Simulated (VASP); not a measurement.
# BeCdO2 (R-3m) in VASP: notebook

Runs on BeCdO2. Level: PBE. Tasks: relaxation of cell and atoms, single point.

Program: VASP 6.6.1. These are calculated values, not measurements. Logs are shortened: lines on timing, memory, paths and dates and some standing lists are left out, and cuts for length are marked.

**1. The cell of the first run**

The structure is trigonal, space group R-3m (No. 166). The conventional cell has a = 3.000 Å, b = 3.000 Å, c = 18.353 Å, α = 90.00°, β = 90.00°, γ = 120.00°. Be (site symmetry -3m) has 6 O at 2.01 Å within 2.7 Å. Cd (site symmetry -3m) has 2 O at 2.04 Å within 2.7 Å. O (site symmetry 3m) has 3 Be at 2.01 Å and 1 Cd at 2.04 Å and 3 O at 2.67 Å within 2.7 Å.

The cell was generated, and may not be a known phase.

**2. Relaxation of cell and atoms, PBE**

Input file INCAR:

```
SYSTEM = BeCdO2
ALGO = Normal
EDIFF = 1E-7
EDIFFG = -0.08
ENCUT = 600
GGA = PE
GGA_COMPAT = .False.
IBRION = 2
ISIF = 3
ISMEAR = 0
LASPH = .True.
LCHARG = .False.
LREAL = .False.
LWAVE = .False.
NELM = 120
NELMIN = 4
NSW = 36
PREC = Accurate
SIGMA = 0.15
```

Input file KPOINTS:

```
k-points
0
Gamma
  5 5 5
  0 0 0
```

Input file POSCAR:

```
BeCdO2
1.0
    1.5001847200      0.8661320500      6.1176939500
   -1.5001847200      0.8661320500      6.1176939500
    0.0000000000     -1.7322641000      6.1176939500
Be Cd O
1 1 2
Direct
    0.5000000000      0.5000000000      0.5000000000
    0.0000000000      0.0000000000      0.0000000000
    0.1112000000      0.1112000000      0.1112000000
    0.8888000000      0.8888000000      0.8888000000
```

Potentials or basis: VASP PAW PBE potentials, release 64 (Be, Cd, O).

Command:

```
$ cat potpaw_PBE.64/Be/POTCAR potpaw_PBE.64/Cd/POTCAR potpaw_PBE.64/O/POTCAR > POTCAR
$ mpirun -np 1 vasp_std > vasp.out
```

OUTCAR:

```text
SYSTEM = BeCdO2
   EDIFF = 1E-7
   EDIFFG = -0.08
   ENCUT = 600
   GGA = PE
   IBRION = 2
   ISIF = 3
   ISMEAR = 0
   LASPH = .True.
   LREAL = .False.
   NELM = 120
   NELMIN = 4
   NSW = 36
   PREC = Accurate

 ion  position               nearest neighbor table
   1  0.500  0.500  0.500-   3 2.01   4 2.01   3 2.01   3 2.01   4 2.01   4 2.01
   2  0.000  0.000  0.000-   3 2.04   4 2.04
   3  0.111  0.111  0.111-   1 2.01   1 2.01   1 2.01   2 2.04
   4  0.889  0.889  0.889-   1 2.01   1 2.01   1 2.01   2 2.04

  LATTYP: Found a trigonal (rhomboedric) cell.
 ALAT       =     6.3582165886
 COS(alpha) =     0.8886606109

  Lattice vectors:

 A1 = (   1.5001847200,   0.8661320500,   6.1176939500)
 A2 = (  -1.5001847200,   0.8661320500,   6.1176939500)
 A3 = (   0.0000000000,  -1.7322641000,   6.1176939500)

Analysis of symmetry for initial positions (statically):
=====================================================================
 Subroutine PRICEL returns:
 Original cell was already a primitive cell.

 Routine SETGRP: Setting up the symmetry group for a
 trigonal (rhombohedral) supercell.

 Subroutine GETGRP returns: Found 12 space group operations
 (whereof 12 operations were pure point group operations)
 out of a pool of 12 trial point group operations.

The static configuration has the point symmetry D_3d.

Analysis of symmetry for dynamics (positions and initial velocities):
=====================================================================
 Subroutine PRICEL returns:
 Original cell was already a primitive cell.

 Routine SETGRP: Setting up the symmetry group for a
 trigonal (rhombohedral) supercell.

 Subroutine GETGRP returns: Found 12 space group operations
 (whereof 12 operations were pure point group operations)
 out of a pool of 12 trial point group operations.

The dynamic configuration has the point symmetry D_3d.

 Subroutine INISYM returns: Found 12 space group operations
 (whereof 12 operations are pure point group operations),
 and found     1 'primitive' translations

----------------------------------------------------------------------------------------

                                     Primitive cell

  volume of cell :      47.6944

  direct lattice vectors                    reciprocal lattice vectors
     1.500184720  0.866132050  6.117693950     0.333292289  0.192426393  0.054486762
    -1.500184720  0.866132050  6.117693950    -0.333292289  0.192426393  0.054486762
     0.000000000 -1.732264100  6.117693950     0.000000000 -0.384852787  0.054486762
[... 88 lines left out ...]
   ISIF   =      3    stress and relaxation
   ISYM   =      2    0-nonsym 1-usesym 2-fastsym
   POTIM  = 0.5000    time-step for ionic-motion
   TEBEG  =    0.0;   TEEND  =   0.0 temperature during run
   PSTRESS=    0.0 pullay stress
   NELECT =      26.0000    total number of electrons
   NUPDOWN=      -1.0000    fix difference up-down
   EMIN   =  10.00;   EMAX   =-10.00  energy-range for DOS
   EFERMI =   0.00;   METHOD = LEGACY
   ISMEAR =     0;   SIGMA  =   0.15  broadening in eV -4-tet -1-fermi 0-gaus
   EFERMI_NEDOS =   21; number of points for ismear=-14 and -15
   IALGO  =     38    algorithm
   IMIX   =      4    mixing-type and parameters
     AMIX     =   0.40;   BMIX     =  1.00
     AMIX_MAG =   1.60;   BMIX_MAG =  1.00
  volume/ion in A,a.u.               =      11.92        80.46
  Fermi-wavevector in a.u.,A,eV,Ry     =   1.337345  2.527215 24.333892  1.788491
  Thomas-Fermi vector in A             =   2.465901
   LORBIT       =      0    0 simple, 1 ext, 2 COOP (PROOUT), +10 PAW based schemes
   GGA     = PE    functional components
   LHFCALC =     F    Hartree Fock is set to
   AEXX    =    0.0000 exact exchange contribution
   IVDW    =     0    specifies the selected vdW correction
   LEPSILON=     F    determine dielectric tensor
   LRPA    =     F    only Hartree local field effects (RPA)
 conjugate gradient relaxation of ions
 non-spin polarized calculation
 Gauss-broadening in eV      SIGMA  =   0.15
  energy-cutoff  :      600.00
  volume of cell :       47.69
 maximum number of plane-waves:      1606
 NGX is ok and might be reduce to    54
   NGX = 25   NGY = 25   NGZ = 25

--------------------------------------- Ionic step        1  -------------------------------------------

 number of electron      25.9999997 magnetization

 Free energy of the ion-electron system (eV)
  ---------------------------------------------------
  ext. energy  EPLUGINS =         0.00000000
  ---------------------------------------------------
  free energy    TOTEN  =       -18.77325388 eV

  energy without entropy =      -18.77228265  energy(sigma->0) =      -18.77276826

------------------------ aborting loop because EDIFF is reached ----------------------------------------

  FORCE on cell =-STRESS in cart. coord.  units (eV):
  Direction    XX          YY          ZZ          XY          YZ          ZX
  --------------------------------------------------------------------------------------
  -------------------------------------------------------------------------------------
  Total       -2.1774150     -2.1774149     -5.7720064      0.0000000      0.0000000     -0.0000000
  in kB      -73.1448814    -73.1448811   -193.8963106      0.0000000      0.0000000     -0.0000000
  external PRESSURE =    -113.3953577 kB  Pullay stress =       0.0000000 kB
[... 25 lines left out ...]
--------------------------------------- Ionic step        2  -------------------------------------------

 number of electron      26.0000001 magnetization

 E-fermi :   3.4988     XC(G=0): -11.3046

 val. band max:        2.8308592179   @ k =   0.4000   0.4000   0.2000
 cond. band min:       4.1674025707   @ k =   0.0000   0.0000   0.0000
 fundamental gap:      1.3365433528
 Fermi energy:         3.4987828458

 k-point     1 :       0.0000    0.0000    0.0000
  band No.  band energies     occupation
      1     -15.6374      2.00000
      2     -13.7471      2.00000
      3      -6.7705      2.00000
      4      -5.9394      2.00000
      5      -5.9394      2.00000
      6      -5.1348      2.00000
[... 520 lines left out ...]
--------------------------------------- Ionic step        6  -------------------------------------------

 number of electron      25.9999999 magnetization

 Free energy of the ion-electron system (eV)
  ---------------------------------------------------
  ext. energy  EPLUGINS =         0.00000000
  ---------------------------------------------------
  free energy    TOTEN  =       -19.05561355 eV

  energy without entropy =      -19.05559134  energy(sigma->0) =      -19.05560244

 E-fermi :   3.0345     XC(G=0): -11.1970

 val. band max:        2.6674012258   @ k =   0.4000   0.4000   0.2000
 cond. band min:       3.3420749955   @ k =   0.0000   0.0000   0.0000
 fundamental gap:      0.6746737698
 Fermi energy:         3.0345341817

 k-point     1 :       0.0000    0.0000    0.0000
  band No.  band energies     occupation
      1     -15.6160      2.00000
      2     -13.7871      2.00000
      3      -6.9055      2.00000
      4      -6.2286      2.00000
      5      -6.2286      2.00000
      6      -5.3301      2.00000
[... 400 lines left out ...]
  FREE ENERGIE OF THE ION-ELECTRON SYSTEM (eV)
  ---------------------------------------------------
  free  energy   TOTEN  =       -19.0556135475 eV

  energy  without entropy=      -19.0555913398  energy(sigma->0) =      -19.05560244

 reached required accuracy - stopping structural energy minimisation
```

OSZICAR:

```text
N       E                     dE             d eps       ncg     rms          rms(c)
DAV:   1     0.193680065206E+03    0.19368E+03   -0.15718E+04   654   0.166E+03
DAV:   2    -0.117499263693E+02   -0.20543E+03   -0.20014E+03   748   0.378E+02
DAV:   3    -0.232092852000E+02   -0.11459E+02   -0.11386E+02   791   0.975E+01
[... 62 lines left out ...]
DAV:   3    -0.190557796604E+02    0.48597E-03   -0.93939E-04   812   0.390E-01    0.190E-01
DAV:   4    -0.190556307383E+02    0.14892E-03   -0.16993E-04   676   0.129E-01    0.367E-02
DAV:   5    -0.190556147038E+02    0.16034E-04   -0.28997E-05   754   0.569E-02    0.939E-03
DAV:   6    -0.190556135824E+02    0.11215E-05   -0.31821E-06   738   0.168E-02    0.414E-03
DAV:   7    -0.190556135475E+02    0.34901E-07   -0.90197E-08   458   0.307E-03
   6 F= -.19055614E+02 E0= -.19055602E+02  d E =-.203729E-03
```

CONTCAR:

```text
BeCdO2
   1.00000000000000
     1.4591255351091246    0.8424265187074930    5.8406903616829853
    -1.4591255351091246    0.8424265187074930    5.8406903616829853
    -0.0000000000000000   -1.6848530374149859    5.8406903616829853
  Be              Cd              O
     1     1     2
Direct
     0.5000000000000000    0.5000000000000000    0.5000000000000000
     0.0000000000000000    0.0000000000000000    0.0000000000000000
     0.1150633091628433    0.1150633091628433    0.1150633091628433
     0.8849366908371568    0.8849366908371568    0.8849366908371568

  0.00000000E+00  0.00000000E+00  0.00000000E+00
  0.00000000E+00  0.00000000E+00  0.00000000E+00
  0.00000000E+00  0.00000000E+00  0.00000000E+00
  0.00000000E+00  0.00000000E+00  0.00000000E+00
```

It took 7 min on 1 thread of Intel Xeon 8481C, shared host; peak memory 0.44 GiB.

Results:

```yaml
Free_energy: -19.0556 eV
Relaxed_volume: 10.77 Å³/atom
Relaxed_cell: a = 6.079 Å, b = 6.079 Å, c = 6.079 Å, α = 27.78°, β = 27.78°, γ = 27.78°
Space_group_after_relaxing_to_0.1_Å: R-3m (No. 166)
Energy_gained_by_relaxing: 70.6 meV/atom
Ionic_steps: 6
Pressure_after_relaxing: -0.4 GPa
Largest_force_after_relaxing: 0.006 eV/Å
Band_gap_on_the_k_mesh: 0.67 eV (least direct gap 1.07 eV)
```

Forces in eV/Å, atoms in the order of the input:
```
Be   0.000  0.000  0.000
Cd   0.000  0.000  0.000
O    0.000  0.000  0.006
O    0.000  0.000 -0.006
```

Step by step:
| step | energy change (eV) | largest force (eV/Å) | pressure (GPa) | volume (Å³) |
| --- | --- | --- | --- | --- |
| 1 | 0.0000 | 0.9600 | -11.34 | 47.69 |
| 2 | -0.1951 | 1.1394 | 6.68 | 42.07 |
| 3 | -0.2331 | 1.0743 | 0.50 | 43.55 |
| 4 | -0.2649 | 0.5940 | 1.07 | 42.43 |
| 5 | -0.2822 | 0.0001 | 0.53 | 42.85 |
| 6 | -0.2824 | 0.0057 | -0.36 | 43.08 |

Final structure:
```xyz
4
Lattice="1.4591 0.8424 5.8407 -1.4591 0.8424 5.8407 0.0000 -1.6849 5.8407" Properties=species:S:1:pos:R:3 pbc="T T T"
Be    0.0000    0.0000    8.7610
Cd    0.0000    0.0000    0.0000
O     0.0000    0.0000    2.0161
O     0.0000    0.0000   15.5059
```

Caveat: the k points lie up to 0.50 Å⁻¹ apart in the final cell; semilocal functionals underestimate gaps, and a narrow one can read as zero. A k mesh can miss the band edges.

(Part 1 of 2 ends here.)
